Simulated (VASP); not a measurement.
# InO (Amm2) in VASP: a series of runs

The runs below take InO through single point, relaxation of cell and atoms, with PBE.

Program: VASP 6.6.1. These are calculated values, not measurements. Logs are shortened: lines on timing, memory, paths and dates and some standing lists are left out, and cuts for length are marked.

## (1) The cell of the first run

It takes space group Amm2 (No. 38, orthorhombic). Conventional cell: a = 4.940 Å, b = 2.714 Å, c = 5.368 Å, α = 90.00°, β = 90.00°, γ = 90.00°. Within 3.3 Å of In (site symmetry mm2) lie 2 O at 2.49 Å and 6 In at 2.71 to 3.01 Å. O (site symmetry mm2) has 2 In at 2.49 Å and 6 O at 2.71 to 3.01 Å within 3.3 Å.

The cell was built from a structure type or drawn by symmetry, and may not be a known phase.

## (2) Single point, PBE, collinear spin, ferromagnetic start

File INCAR:

```
SYSTEM = InO
  PREC = Accurate
  ENCUT = 520
  EDIFF = 1E-7
  ISMEAR = 0
  SIGMA = 0.1
  LREAL = .FALSE.
  LASPH = .TRUE.
  NELM = 150
  ALGO = Normal
  ISIF = 2
  LWAVE = .FALSE.
  LCHARG = .FALSE.
  ISPIN = 2
  MAGMOM = 0 1
  LORBIT = 11
  GGA = PE
  NBANDS = 20
```

File KPOINTS:

```
regular mesh
0
G
  4 8 8
  0 0 0
```

File POSCAR:

```
InO
1.0
    4.9403952200      0.0000000000      0.0000000000
    0.0000000000      1.3567531600      2.6838289600
    0.0000000000     -1.3567531600      2.6838289600
In O
1 1
Direct
    0.5000000000      0.6867464900      0.6867464900
    0.0000000000      0.6281249800      0.6281249800
```

Potentials or basis: VASP PAW PBE potentials, release 64 (In_d, O).

The run is started by

```bash
> cat potpaw_PBE.64/In_d/POTCAR potpaw_PBE.64/O/POTCAR > POTCAR
> mpirun -np 1 vasp_std > vasp.out
```

OUTCAR:

```text
SYSTEM = InO
   PREC = Accurate
   ENCUT = 520
   EDIFF = 1E-7
   ISMEAR = 0
   LREAL = .FALSE.
   LASPH = .TRUE.
   NELM = 150
   ISIF = 2
   ISPIN = 2
   LORBIT = 11
   GGA = PE

 ion  position               nearest neighbor table
   1  0.500  0.687  0.687-   2 2.49   2 2.49
   2  0.000  0.628  0.628-   1 2.49   1 2.49

  LATTYP: Found a base centered orthorhombic cell.
 ALAT       =     2.7135063200
 B/A-ratio  =     1.9781261906
 C/A-ratio  =     1.8206684037

  Lattice vectors:

 A1 = (   0.0000000000,   1.3567531600,  -2.6838289600)
 A2 = (   0.0000000000,   1.3567531600,   2.6838289600)
 A3 = (   4.9403952200,   0.0000000000,   0.0000000000)

Analysis of symmetry for initial positions (statically):
=====================================================================
 Subroutine PRICEL returns:
 Original cell was already a primitive cell.

 Routine SETGRP: Setting up the symmetry group for a
 base centered orthorhombic supercell.

 Subroutine GETGRP returns: Found  4 space group operations
 (whereof  4 operations were pure point group operations)
 out of a pool of  8 trial point group operations.

The static configuration has the point symmetry C_2v.

Analysis of symmetry for dynamics (positions and initial velocities):
=====================================================================
 Subroutine PRICEL returns:
 Original cell was already a primitive cell.

 Routine SETGRP: Setting up the symmetry group for a
 base centered orthorhombic supercell.

 Subroutine GETGRP returns: Found  4 space group operations
 (whereof  4 operations were pure point group operations)
 out of a pool of  8 trial point group operations.

The dynamic configuration has the point symmetry C_2v.

Analysis of structural, dynamic, and magnetic symmetry:
=====================================================================
 Subroutine PRICEL returns:
 Original cell was already a primitive cell.

 Routine SETGRP: Setting up the symmetry group for a
 base centered orthorhombic supercell.

 Subroutine GETGRP returns: Found  4 space group operations
 (whereof  4 operations were pure point group operations)
 out of a pool of  8 trial point group operations.

The overall configuration has the point symmetry C_2v.

 Subroutine INISYM returns: Found  4 space group operations
 (whereof  4 operations are pure point group operations),
 and found     1 'primitive' translations

----------------------------------------------------------------------------------------

                                     Primitive cell

  volume of cell :      35.9789

  direct lattice vectors                    reciprocal lattice vectors
     4.940395220  0.000000000  0.000000000     0.202412956  0.000000000  0.000000000
     0.000000000  1.356753160  2.683828960     0.000000000  0.368526873  0.186300993
     0.000000000 -1.356753160  2.683828960     0.000000000 -0.368526873  0.186300993

  length of vectors
     4.940395220  3.007277344  3.007277344     0.202412956  0.412940815  0.412940815

  position of ions in fractional coordinates (direct lattice)
     0.500000000  0.686746490  0.686746490
     0.000000000  0.628124980  0.628124980

  ion indices of the primitive-cell ions
   primitive index   ion index
                 1           1
                 2           2

----------------------------------------------------------------------------------------

 KPOINTS: regular mesh

Automatic generation of k-mesh.
 Grid dimensions read from file:
 generate k-points for:    4    8    8

 Generating k-lattice:

  Cartesian coordinates                     Fractional coordinates (reciprocal lattice)
     0.050603239  0.000000000  0.000000000     0.250000000  0.000000000  0.000000000
     0.000000000  0.046065859  0.023287624     0.000000000  0.125000000  0.000000000
     0.000000000 -0.046065859  0.023287624     0.000000000  0.000000000  0.125000000

  Length of vectors
     0.050603239  0.051617602  0.051617602

  Shift w.r.t. Gamma in fractional coordinates (k-lattice)
     0.000000000  0.000000000  0.000000000

 Subroutine IBZKPT returns following result:
 ===========================================

 Found     63 irreducible k-points:

 Following reciprocal coordinates:
            Coordinates               Weight
  0.000000  0.000000  0.000000      1.000000
  0.250000  0.000000  0.000000      2.000000
  0.500000  0.000000  0.000000      1.000000
  0.000000  0.125000  0.000000      4.000000
  0.250000  0.125000  0.000000      8.000000
  0.500000  0.125000  0.000000      4.000000
[... 16 lines left out ...]
  0.250000  0.375000  0.125000      8.000000
  0.500000  0.375000  0.125000      4.000000
 [... further k-points ...]
   k-points           NKPTS =     63   k-points in BZ     NKDIM =     63   number of bands    NBANDS=     20
   number of dos      NEDOS =    301   number of ions     NIONS =      2
   total plane-waves  NPLWV =  23040
   dimension x,y,z NGX =    40 NGY =   24 NGZ =   24
   dimension x,y,z NGXF=    80 NGYF=   48 NGZF=   48
   ions per type =               1   1
   NGX,Y,Z   is equivalent  to a cutoff of  13.46, 13.27, 13.27 a.u.
   NGXF,Y,Z  is equivalent  to a cutoff of  26.92, 26.53, 26.53 a.u.
 SYSTEM =  InO
   PREC   = accura    normal or accurate (medium, high low for compatibility)
   ISTART =      0    job   : 0-new  1-cont  2-samecut
   ICHARG =      2    charge: 1-file 2-atom 10-const
   ISPIN  =      2    spin polarized calculation?
   LNONCOLLINEAR =      F non collinear calculations
   LSORBIT =      F    spin-orbit coupling
   LASPH  =      T    aspherical Exc in radial PAW
   ENCUT  =  520.0 eV  38.22 Ry    6.18 a.u.   9.19  5.59  5.59*2*pi/ulx,y,z
   NELM   =    150;   NELMIN=  2; NELMDL= -5     # of ELM steps
   EDIFF  = 0.1E-06   stopping-criterion for ELM
   LREAL  =      F    real-space projection
   EDIFFG = 0.1E-05   stopping-criterion for IOM
   NSW    =      0    number of steps for IOM
   IBRION =     -1    ionic relax: 0-MD 1-quasi-New 2-CG
   NFREE  =      0    steps in history (QN), initial steepest desc. (CG)
   ISIF   =      2    stress and relaxation
   ISYM   =      2    0-nonsym 1-usesym 2-fastsym
   POTIM  = 0.5000    time-step for ionic-motion
   TEBEG  =    0.0;   TEEND  =   0.0 temperature during run
   PSTRESS=    0.0 pullay stress
   NELECT =      19.0000    total number of electrons
   NUPDOWN=      -1.0000    fix difference up-down
   EMIN   =  10.00;   EMAX   =-10.00  energy-range for DOS
   EFERMI =   0.00;   METHOD = LEGACY
   ISMEAR =     0;   SIGMA  =   0.10  broadening in eV -4-tet -1-fermi 0-gaus
   EFERMI_NEDOS =   21; number of points for ismear=-14 and -15
   IALGO  =     38    algorithm
   IMIX   =      4    mixing-type and parameters
     AMIX     =   0.40;   BMIX     =  1.00
     AMIX_MAG =   1.60;   BMIX_MAG =  1.00
  volume/ion in A,a.u.               =      17.99       121.40
  Fermi-wavevector in a.u.,A,eV,Ry     =   1.323255  2.500590 23.823857  1.751004
  Thomas-Fermi vector in A             =   2.452877
   LORBIT       =     11    0 simple, 1 ext, 2 COOP (PROOUT), +10 PAW based schemes
   GGA     = PE    functional components
   LHFCALC =     F    Hartree Fock is set to
   AEXX    =    0.0000 exact exchange contribution
   IVDW    =     0    specifies the selected vdW correction
   LEPSILON=     F    determine dielectric tensor
   LRPA    =     F    only Hartree local field effects (RPA)
 spin polarized calculation
 Gauss-broadening in eV      SIGMA  =   0.10
  energy-cutoff  :      520.00
  volume of cell :       35.98
 maximum number of plane-waves:       982
 NGX is ok and might be reduce to    40
   NGX = 19   NGY = 11   NGZ = 11

 number of electron      19.0000003 magnetization       1.0416793

 Free energy of the ion-electron system (eV)
  ---------------------------------------------------
  ext. energy  EPLUGINS =         0.00000000
  ---------------------------------------------------
  free energy    TOTEN  =        -6.70714216 eV

  energy without entropy =       -6.70222170  energy(sigma->0) =       -6.70468193

 E-fermi :   4.6069     XC(G=0): -10.1155

 val. band max:        4.5940068434   @ k =   0.2500  -0.1250   0.1250
 cond. band min:       4.6075786677   @ k =   0.0000   0.2500   0.1250
 fundamental gap:      0.0135718243
 Fermi energy:         4.6069297401

 spin component 1

 k-point     1 :       0.0000    0.0000    0.0000
  band No.  band energies     occupation
      1     -13.0030      1.00000
      2     -10.4357      1.00000
      3     -10.0097      1.00000
      4      -9.7371      1.00000
      5      -9.4652      1.00000
      6      -9.3151      1.00000
[... 12 lines left out ...]
     19      25.2602      0.00000
     20      26.1048      0.00000
[... 507 lines left out ...]
 k-point    24 :       0.5000    0.3750    0.1250
  band No.  band energies     occupation
      1     -12.3976      1.00000
      2     -10.1623      1.00000
      3      -9.7870      1.00000
      4      -9.7216      1.00000
      5      -9.5469      1.00000
      6      -9.4656      1.00000
[... 12 lines left out ...]
     19      25.5988      0.00000
     20      26.3440      0.00000

 [... further k-points ...]

 spin component 2

 k-point     1 :       0.0000    0.0000    0.0000
  band No.  band energies     occupation
      1     -11.4974      1.00000
      2     -10.4129      1.00000
      3      -9.9319      1.00000
      4      -9.7354      1.00000
      5      -9.4717      1.00000
      6      -9.3203      1.00000
[... 12 lines left out ...]
     19      25.3019      0.00000
     20      26.1345      0.00000
[... 507 lines left out ...]
 k-point    24 :       0.5000    0.3750    0.1250
  band No.  band energies     occupation
      1     -10.7186      1.00000
      2     -10.1594      1.00000
      3      -9.7848      1.00000
      4      -9.7079      1.00000
      5      -9.5448      1.00000
      6      -9.4673      1.00000
[... 12 lines left out ...]
     19      25.6316      0.00000
     20      26.5573      0.00000

 [... further k-points ...]

------------------------ aborting loop because EDIFF is reached ----------------------------------------

  FORCE on cell =-STRESS in cart. coord.  units (eV):
  Direction    XX          YY          ZZ          XY          YZ          ZX
  --------------------------------------------------------------------------------------
  -------------------------------------------------------------------------------------
  Total       -5.0657911      3.2484626      0.9453965      0.0000000      0.0000000      0.0000000
  in kB     -225.5851440    144.6575439     42.0995272      0.0000000      0.0000000      0.0000000
  external PRESSURE =     -12.9426910 kB  Pullay stress =       0.0000000 kB

 VOLUME and BASIS-vectors are now :
 -----------------------------------------------------------------------------
  energy-cutoff  :      520.00
  volume of cell :       35.98
      direct lattice vectors                 reciprocal lattice vectors
     4.940395220  0.000000000  0.000000000     0.202412956  0.000000000  0.000000000
     0.000000000  1.356753160  2.683828960     0.000000000  0.368526873  0.186300993
     0.000000000 -1.356753160  2.683828960     0.000000000 -0.368526873  0.186300993

 POSITION                                       TOTAL-FORCE (eV/Angst)
 -----------------------------------------------------------------------------------
      2.47020      0.00000      3.68622         0.000000      0.000000     -0.139689
      0.00000      0.00000      3.37156         0.000000      0.000000      0.139689
 -----------------------------------------------------------------------------------
    total drift:                               -0.000000      0.000000     -0.000096

  FREE ENERGIE OF THE ION-ELECTRON SYSTEM (eV)
  ---------------------------------------------------
  free  energy   TOTEN  =        -6.7071421646 eV

  energy  without entropy=       -6.7022217007  energy(sigma->0) =       -6.70468193

 total charge

# of ion       s       p       d       tot
------------------------------------------
    1        0.872   0.638   9.885  11.395
    2        1.603   3.105   0.000   4.708
--------------------------------------------------
tot          2.475   3.743   9.885  16.103

 magnetization (x)

# of ion       s       p       d       tot
------------------------------------------
    1       -0.005   0.001  -0.001  -0.005
    2        0.011   0.868   0.000   0.879
--------------------------------------------------
tot          0.006   0.869  -0.001   0.874
```

It took 2.1 min on 1 thread of Intel Xeon 8259CL, shared host; peak memory 0.22 GiB.

Results:

| Property | Result |
| --- | --- |
| Free energy | -6.7071 eV |
| Pressure | -1.3 GPa |
| Largest force | 0.140 eV/Å |
| Net moment | 1.04 μB per cell |
| Site moments | In -0.01; O +0.88 μB |
| Valence electrons inside the program's atomic spheres | In 11.39; O 4.71 |

Forces on the atoms (eV/Å):
```
In   0.000  0.000 -0.140
O    0.000  0.000  0.140
```

Stress tensor (GPa, compression positive):
```
-22.56   0.00   0.00
  0.00  14.47   0.00
  0.00   0.00   4.21
```

Caveat: spin-orbit coupling is left out, which moves the levels of the heavy elements.

## (3) Relaxation of cell and atoms, PBE, collinear spin, ferromagnetic start

File INCAR:

```
PREC = Accurate ; ENCUT = 600
EDIFF = 1E-7 ; ISMEAR = 0
SIGMA = 0.1 ; LREAL = False
LASPH = True ; NELM = 150
ALGO = Normal ; ISIF = 3
LWAVE = False ; LCHARG = False
ISPIN = 2 ; MAGMOM = 0 1
LORBIT = 11 ; GGA = PE
IBRION = 2 ; NSW = 90
EDIFFG = -0.04
```

File KPOINTS:

```
regular mesh
0
Gamma
  4 8 8
```

POSCAR is that of step 2.

Potentials or basis: VASP PAW PBE potentials, release 64 (In_d, O).

The run is started by

```bash
> cat potpaw_PBE.64/In_d/POTCAR potpaw_PBE.64/O/POTCAR > POTCAR
> mpirun -np 1 vasp_std > vasp.out
```

Wall time 65 min (1 thread of Intel Xeon 8259CL, shared host); peak memory 0.27 GiB.

It converged, with:

| Quantity | Value |
| --- | --- |
| Free energy | -8.9805 eV |
| Relaxed volume | 14.92 Å³/atom |
| Relaxed cell | a = 3.147 Å, b = 3.319 Å, c = 3.319 Å, α = 59.40°, β = 90.00°, γ = 90.00° |
| Space group after relaxing (to 0.1 Å) | P-6m2 (No. 187) |
| Pressure after relaxing | 0.2 GPa |
| Largest force after relaxing | 0.006 eV/Å |
| Net moment | 0.00 μB per cell |
| Valence electrons inside the program's atomic spheres | In 11.22; O 4.88 |

Forces in eV/Å, atoms in the order of the input:
```
In   0.000  0.000 -0.006
O    0.000  0.000  0.006
```

Stress tensor (GPa, compression positive):
```
0.39 0.00 0.00
0.00 0.14 0.00
0.00 0.00 0.20
```

Final structure:
```xyz
2
Lattice="3.1473 0.0000 0.0000 0.0000 1.6445 2.8832 0.0000 -1.6445 2.8832" Properties=species:S:1:pos:R:3 pbc="T T T"
In    1.5737    0.0000    4.7612
O     0.0000    0.0000    2.8207
```

Levels at points of the mesh, in eV from the Fermi level:
Spin up:
```csv
k point,band 8,band 9,band 10,band 11,band 12,band 13
"(0.00, 0.00, 0.00)",-3.94,-3.25,-3.23,8.47,8.79,9.22
"(0.50, 0.00, 0.00)",-3.02,-2.99,1.11,1.13,11.00,11.17
"(0.00, 0.50, 0.00)",-4.13,-3.11,-0.45,2.15,8.36,8.87
"(0.50, 0.50, 0.00)",-5.57,-3.15,-1.49,3.99,4.71,6.68
"(0.00, 0.50, 0.50)",-4.08,-3.15,-0.45,2.06,8.58,8.97
"(0.50, 0.50, 0.50)",-5.54,-3.12,-1.58,4.06,4.68,6.93
```
Spin down:
```tsv
k point	band 6	band 7	band 8	band 9	band 10	band 11	band 12	band 13	band 14
(0.00, 0.00, 0.00)	-14.68	-5.34	-3.94	-3.25	-3.23	8.47	8.79	9.22	10.21
(0.50, 0.00, 0.00)	-14.87	-8.45	-3.02	-2.99	1.11	1.13	11.00	11.17	14.21
(0.00, 0.50, 0.00)	-14.68	-7.50	-4.13	-3.11	-0.45	2.15	8.36	8.87	9.81
(0.50, 0.50, 0.00)	-14.49	-5.96	-5.57	-3.15	-1.49	3.99	4.71	6.68	8.70
(0.00, 0.50, 0.50)	-14.68	-7.50	-4.08	-3.15	-0.45	2.06	8.58	8.97	9.80
(0.50, 0.50, 0.50)	-14.52	-6.01	-5.54	-3.12	-1.58	4.06	4.68	6.93	8.71
```

Caveat: the volume moved by over 15 % at a fixed basis, so the end points are rough; spin-orbit coupling is left out, which moves the levels of the heavy elements.
